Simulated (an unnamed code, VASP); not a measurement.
**Two plane-wave programs on Tl**

```
Tl
1.0
     3.45600    0.00000    0.00000
    -1.72800    2.99298    0.00000
     0.00000    0.00000    5.52500
Tl
2
Direct
  0.33333 0.66667 0.25000
  0.66667 0.33333 0.75000
```

Alike in both runs: task single point; functional PBE; dispersion D3(BJ); k mesh 15 × 15 × 8; occupations gaussian, width 0.1 eV; no spin polarisation.

|  | VASP | unnamed code |
| --- | --- | --- |
| version | VASP 6.6.1 | unnamed code |
| potentials or method | VASP PAW PBE potentials, release 64 (Tl_d) | scalar-relativistic, plane waves, PAW |
| plane-wave cutoff (eV) | 520 | 420 |
| valence electrons in the cell | 26 | 26 |

```csv
,VASP,unnamed code,unnamed code less VASP
gap on the k mesh at the Fermi level (eV),none,none,-
pressure (GPa),1.1,1.2,+0.06
"traceless stress, the component that is largest in VASP (GPa)",-0.22,-0.22,+0.002
```

A gap of «none» marks a metal or a gap that the smearing closes.

Neither program's run includes spin-orbit coupling.

Time and hardware:

|  | VASP | unnamed code |
| --- | --- | --- |
| wall time | not given | 8 s |
| run on | 1 core | 1 thread |
| processor | Intel Xeon Platinum 8375C (Ice Lake) | not recorded |
| launch command | `mpirun -np 1 vasp_std > vasp.out` | `dft run input.yaml --threads 1 --pin off --max-ram 2560MiB --backend cpu --events-out ev --progress --plain --runs-dir out` |

Each run was timed once on a host shared with other jobs, which can slow it. A run may also have computed things that aren't shown. The unnamed code was a development build.
